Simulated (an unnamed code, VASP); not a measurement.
## Hg in VASP and in the unnamed code

Contents of POSCAR:

```
Hg
1.0
    3.5001125624      0.0000000000      0.0000000000
   -1.7500562812      3.0311863951      0.0000000000
    0.0000000000      0.0000000000     11.2016817986
Hg
4
Direct
    1.0000000000      1.0000000000      1.0000000000
    1.0000000000      1.0000000000      0.5000000000
    0.3333333333      0.6666666667      0.2500000000
    0.6666666667      0.3333333333      0.7500000000
```

File INCAR.step1:

```
PREC     = Accurate       # precision mode
ENCUT    = 520            # plane-wave cutoff, eV
ISMEAR   = -1             # smearing method
SIGMA    = 0.1            # smearing width, eV
LREAL    = F              # projectors in reciprocal space
LASPH    = T              # aspherical terms in the spheres
NELM     = 100            # most SCF steps
NBANDS   = 32             # bands
GGA      = PE             # functional
ALGO     = Normal         # electronic algorithm
EDIFF    = 1E-4           # SCF threshold, eV
LWAVE    = T              # write WAVECAR
LCHARG   = F              # write CHGCAR
```

Contents of INCAR.step2:

```
PREC     = Accurate       # precision mode
ENCUT    = 520            # plane-wave cutoff, eV
EDIFF    = 1E-7           # SCF threshold, eV
ISMEAR   = -1             # smearing method
SIGMA    = 0.1            # smearing width, eV
LREAL    = F              # projectors in reciprocal space
LASPH    = T              # aspherical terms in the spheres
NELM     = 100            # most SCF steps
ALGO     = Normal         # electronic algorithm
ISIF     = 2              # what is computed and relaxed
LWAVE    = F              # write WAVECAR
LCHARG   = T              # write CHGCAR
METAGGA  = R2SCAN         # meta-GGA
LMIXTAU  = T            
LELF     = T              # ELF
LVHAR    = T            
NBANDS   = 32             # bands
ISTART   = 1
```

File KPOINTS:

```
Automatic mesh
0
Gamma
  12 12 4
```

Input for the unnamed code:

```yaml
crystal:
  lattice:
    - [3.5001125624, 0.0, 0.0]
    - [-1.7500562812, 3.0311863951, 0.0]
    - [0.0, 0.0, 11.2016817986]
  atoms:
    - { symbol: Hg, position: [1.0, 1.0, 1.0] }
    - { symbol: Hg, position: [1.0, 1.0, 0.5] }
    - { symbol: Hg, position: [0.3333333333, 0.6666666667, 0.25] }
    - { symbol: Hg, position: [0.6666666667, 0.3333333333, 0.75] }
hamiltonian:
  xc: r2scan
  pseudopotentials:
    kind: paw
    paw:
      Hg: "pseudopotentials/Hg.paw"
basis:
  ecutwfc: 500
  fft_grid_basis: typed
kpoints:
  mp_grid: { grid: [12, 12, 4], shift: [0, 0, 0] }
magnetization:
  spin_polarized: false
scf:
  occupations: { method: fermi_dirac, width: 0.1 }
  lower_state_search: "off"
output:
  stress: true
```

Alike in both runs: task single point; functional r2SCAN; k mesh 12 × 12 × 4; occupations fermi-dirac, width 0.1 eV; no spin polarisation.

|  | VASP | unnamed code |
| --- | --- | --- |
| version | VASP 6.6.1 | unnamed code |
| potentials or method | VASP PAW PBE potentials, release 64 (Hg) | plane waves (500 eV) with PAW, scalar-relativistic |
| plane-wave cutoff (eV) | 520 | 500 |
| valence electrons in the cell | 48 | 80 |

VASP gave:

| Property | Result |
| --- | --- |
| pressure (GPa) | -0.7 |
| traceless stress, the component that is largest in VASP (GPa) | -0.10 |

Question: Which values does the unnamed code return?

Answer: Pressure (GPa): -0.8; traceless stress, the component that is largest in VASP (GPa): -0.11.

VASP's potentials were made for PBE, not for r2SCAN. VASP's potentials hold 48 valence electrons a cell and the unnamed code's 80, so a difference there can come from the potentials and not from the codes.

Neither program's run includes spin-orbit coupling.

Cost of the runs:

|  | VASP | unnamed code |
| --- | --- | --- |
| wall time | not given | 40 s |
| run on | 1 core | 1 thread |
| processor | Intel Xeon Platinum 8259CL (Skylake/Cascade Lake) | Intel Xeon Platinum 8259CL (Skylake/Cascade Lake) |
| launch command | `mpirun -np 1 vasp_std > vasp.out` | `dft run input.yaml --threads 1 --pin off --max-ram 3584MiB --backend cpu --events-out ev --progress --plain --runs-dir out` |

Each run was timed once on a host shared with other jobs, which can slow it. A time includes anything else that the run computed. The unnamed code was a development build.
